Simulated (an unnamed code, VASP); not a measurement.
## Two plane-wave programs on Si2W

File INCAR:

```
ALGO     = Normal         # electronic algorithm
EDIFF    = 1E-7           # SCF threshold, eV
EDIFFG   = -0.01          # ionic threshold
ENCUT    = 600            # plane-wave cutoff, eV
GGA      = PS             # functional
IBRION   = 2              # ionic algorithm
ISIF     = 3              # what is computed and relaxed
ISMEAR   = -1             # smearing method
LASPH    = T              # aspherical terms in the spheres
LCHARG   = F              # write CHGCAR
LREAL    = F              # projectors in reciprocal space
LWAVE    = F              # write WAVECAR
NELM     = 80             # most SCF steps
NSW      = 60             # ionic steps
PREC     = Accurate       # precision mode
SIGMA    = 0.05           # smearing width, eV
```

KPOINTS

```
k-points
0
Gamma
  12 12 12
```

File POSCAR:

```
Si2W
1.0
   -1.6069000000      1.6069000000      3.9149500000
    1.6069000000     -1.6069000000      3.9149500000
    1.6069000000      1.6069000000     -3.9149500000
W Si
1 2
Direct
    0.0000000000      0.0000000000      0.0000000000
    0.6653000000      0.6653000000      0.0000000000
    0.3347000000      0.3347000000      0.0000000000
```

Contents of input.yaml:

```yaml
crystal:
  lattice:
    - [-1.6069, 1.6069, 3.91495]
    - [1.6069, -1.6069, 3.91495]
    - [1.6069, 1.6069, -3.91495]
  atoms:
    - { symbol: W, position: [0.0, 0.0, 0.0] }
    - { symbol: Si, position: [0.6653, 0.6653, 0.0] }
    - { symbol: Si, position: [0.3347, 0.3347, 0.0] }
hamiltonian:
  xc: pbesol
  pseudopotentials: { kind: paw }
kpoints:
  mp_grid: { grid: [12, 12, 12] }
scf:
  occupations: { method: fermi_dirac, width: 0.05 }
output:
  forces: true
  stress: true
  eigenvalues: true
relax:
  f_tol: 0.01
  max_steps: 40
  cell: { stress_tol: 0.05 }
```

Alike in both runs: task relaxation of cell and atoms; functional PBEsol; k mesh 12 × 12 × 12; occupations fermi-dirac, width 0.05 eV; no spin polarisation.

|  | VASP | unnamed code |
| --- | --- | --- |
| version | VASP 6.6.1 | unnamed code |
| potentials or method | VASP PAW PBE potentials, release 64 (W_sv, Si) | unnamed-code PAW |
| plane-wave cutoff (eV) | 600 | 420 |
| valence electrons in the cell | 22 | 22 |

The unnamed code gave:

- gap on the k mesh at the Fermi level, each at its own relaxed structure (eV): none
- relaxed volume (Å³/atom): 13.36
- relaxed length of the cell vector where the two differ most in proportion (Å): 4.517

Q: Which values does VASP return?

A: gap on the k mesh at the Fermi level, each at its own relaxed structure (eV): none; relaxed volume (Å³/atom): 13.38; relaxed length of the cell vector where the two differ most in proportion (Å): 4.520.

VASP's potentials were made for PBE, not for PBEsol. A gap of «none» marks a metal or a gap that the smearing closes.

Spin-orbit coupling is off throughout. Noted on the unnamed code's run: the plane-wave basis is chosen anew once the cell has moved, so the energies of steps on either side of that aren't comparable.

Run times:

- unnamed code: 14 s of wall time on 2 threads of an Arm Neoverse V2, started by `dft run input.yaml --threads 2 --pin off --max-ram 5632MiB --backend cpu --events-out ev --progress --plain --runs-dir out`.

Each run was timed once on a host shared with other jobs, which can slow it. The unnamed code's time covers its whole relaxation, of 5 steps. The unnamed code was a development build. These times show the scale of the cost.
